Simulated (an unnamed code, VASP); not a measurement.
# Two plane-wave programs on Hf3N4

The input INCAR:

```
ALGO = Normal
DIPOL = 0.5 0.5 0.330
EDIFF = 1E-6
ENCUT = 520
GGA = PS
GGA_COMPAT = False
IDIPOL = 3
ISIF = 2
ISMEAR = 0
ISPIN = 2
LASPH = True
LCHARG = False
LDIPOL = True
LMAXMIX = 4
LORBIT = 11
LREAL = False
LWAVE = False
MAGMOM = 0 0 0 0 0 0 3
NBANDS = 38
NELM = 200
NELMDL = -8
PREC = Accurate
SIGMA = 0.1
```

The input KPOINTS:

```
k-points
0
Gamma
  8 8 1
```

POSCAR

```
Hf3N4
1.0
    3.1832060685      0.0000000000      0.0000000000
    0.0000000000      3.1832060685      0.0000000000
    0.0000000000      0.0000000000     21.5465394234
Hf N
3 4
Direct
    0.5000000000      0.5000000000      0.1856446607
    0.0000000000      0.0000000000      0.2883707341
    0.5000000000      0.5000000000      0.3869148661
    0.0000000000      0.0000000000      0.1856446607
    0.5000000000      0.5000000000      0.2862821398
    0.0000000000      0.0000000000      0.3966548528
    0.2500000000      0.2500000000      0.5827636251
```

Input for the unnamed code:

```yaml
crystal:
  lattice:
    - [3.1832060685, 0.0, 0.0]
    - [0.0, 3.1832060685, 0.0]
    - [0.0, 0.0, 21.5465394234]
  atoms:
    - { symbol: Hf, position: [0.5, 0.5, 0.1856446607] }
    - { symbol: "N", position: [0.0, 0.0, 0.1856446607] }
    - { symbol: Hf, position: [0.0, 0.0, 0.2883707341] }
    - { symbol: "N", position: [0.5, 0.5, 0.2862821398] }
    - { symbol: Hf, position: [0.5, 0.5, 0.3869148661] }
    - { symbol: "N", position: [0.0, 0.0, 0.3966548528] }
    - { symbol: "N", position: [0.25, 0.25, 0.5827636251], spin: 3.0 }
basis:
  ecutwfc: 420
kpoints:
  mp_grid: { grid: [8, 8, 1] }
hamiltonian:
  xc: pbesol
  pseudopotentials: { kind: paw, paw: { folder: soft_1 } }
scf:
  occupations: { method: gaussian, width: 0.1 }
output:
  forces: true
  eigenvalues: true
  populations: true
magnetization:
  spin_polarized: true
efield:
  axis: 3
  dipole_correction: true
  ramp_width: 0.04
```

Alike in both runs: task single point; functional PBEsol; k mesh 8 × 8 × 1; occupations gaussian, width 0.1 eV; collinear spin.

|  | VASP | unnamed code |
| --- | --- | --- |
| version | VASP 6.6.1 | unnamed code |
| potentials or method | VASP PAW PBE potentials, release 64 (Hf_pv, N) | scalar-relativistic, plane waves, PAW |
| plane-wave cutoff (eV) | 520 | 420 |
| valence electrons in the cell | 50 | 98 |

```csv
,VASP,unnamed code,unnamed code less VASP
gap on the k mesh at the Fermi level (eV),none,none,-
rms of the force components (eV/Å),0.408,0.400,-0.0077
net moment per atom (μB),0.40,0.40,+0.002
size of the moment on the site where the two differ most (μB),1.89,2.73,+0.841
```

VASP's potentials were made for PBE, not for PBEsol, and the unnamed code warns of the same on its side. Site moments also hang on the region over which each program counts them. A gap of «none» marks a metal or a gap that the smearing closes. VASP's potentials hold 50 valence electrons a cell and the unnamed code's 98, so a difference there can come from the potentials and not from the codes. The unnamed code's warnings: vacuum density over bound.

Spin-orbit coupling is off throughout.

Time and hardware:

|  | unnamed code | VASP |
| --- | --- | --- |
| wall time | 183 s | not given |
| run on | 1 thread | 1 core |
| processor | Intel Xeon at 2.5 GHz (Skylake/Cascade Lake) | Intel Xeon 8259CL |
| launch command | `dft run input.yaml --threads 1 --pin off --max-ram 3072MiB --backend cpu --events-out ev --progress --plain --runs-dir out` | `mpirun -np 1 vasp_std > vasp.out` |

Each run was timed once on a host shared with other jobs, which can slow it. A time includes anything else that the run computed. The unnamed code was a development build. These times show the scale of the cost.
